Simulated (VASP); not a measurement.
Here is a VASP 6.6.1 calculation.

File INCAR:

```
PREC = Accurate ; ENCUT = 600
EDIFF = 1E-6 ; ISMEAR = -1
SIGMA = 0.15 ; LREAL = F
LASPH = T ; NELM = 100
ALGO = Normal ; ISIF = 4
LWAVE = F ; LCHARG = F
GGA = CA ; IBRION = 2
NSW = 80 ; EDIFFG = -0.001
```

KPOINTS

```
Automatic mesh
0
Gamma
  8 8 12
```

File POSCAR:

```
Zr2N
1.0
    5.3672351047      0.0000000000      0.0000000000
    0.0000000000      5.3672351047      0.0000000000
    0.0000000000      0.0000000000      3.2730382704
Zr N
4 2
Direct
    0.2957569113      0.2957569113      0.0000000000
    0.7042430887      0.7042430887      0.0000000000
    0.7957569113      0.2042430887      0.5000000000
    0.2042430887      0.7957569113      0.5000000000
    0.0000000000      0.0000000000      0.0000000000
    0.5000000000      0.5000000000      0.5000000000
```

Potentials or basis: VASP PAW LDA potentials, release 64 (Zr_sv, N).

The run is started by

```bash
$ cat potpaw_LDA.64/Zr_sv/POTCAR potpaw_LDA.64/N/POTCAR > POTCAR
$ mpirun -np 1 vasp_std > vasp.out
```

Question: Predict the band gap on the k mesh.

Answer: Zero (bands 29 and 30 overlap by 2.58 eV).

Step by step:
| step | energy change (eV) | largest force (eV/Å) | pressure (GPa) | volume (Å³) |
| --- | --- | --- | --- | --- |
| 1 | 0.0000 | 0.0355 | -3.33 | 94.29 |
| 2 | -0.0002 | 0.0129 | -3.31 | 94.29 |
| 3 | -0.0002 | 0.0021 | -3.30 | 94.29 |
| 4 | -0.0002 | 0.0003 | -3.30 | 94.29 |
| 5 | -0.0002 | 0.0001 | -3.30 | 94.29 |
| 6 | -0.0002 | 0.0001 | -3.30 | 94.29 |
| 7 | -0.0002 | 0.0007 | -3.30 | 94.29 |
| 8 | -0.0002 | 0.0006 | -3.30 | 94.29 |
| 9 | -0.0002 | 0.0004 | -3.30 | 94.29 |
| 10 | -0.0002 | 0.0000 | -3.30 | 94.29 |

Run time: the LDA cell relaxation behind this (6 atoms in its input) took 16 min of wall time on one MPI rank of Intel Xeon Platinum 8488C (Sapphire Rapids). The host was shared with other jobs, which can slow a run.
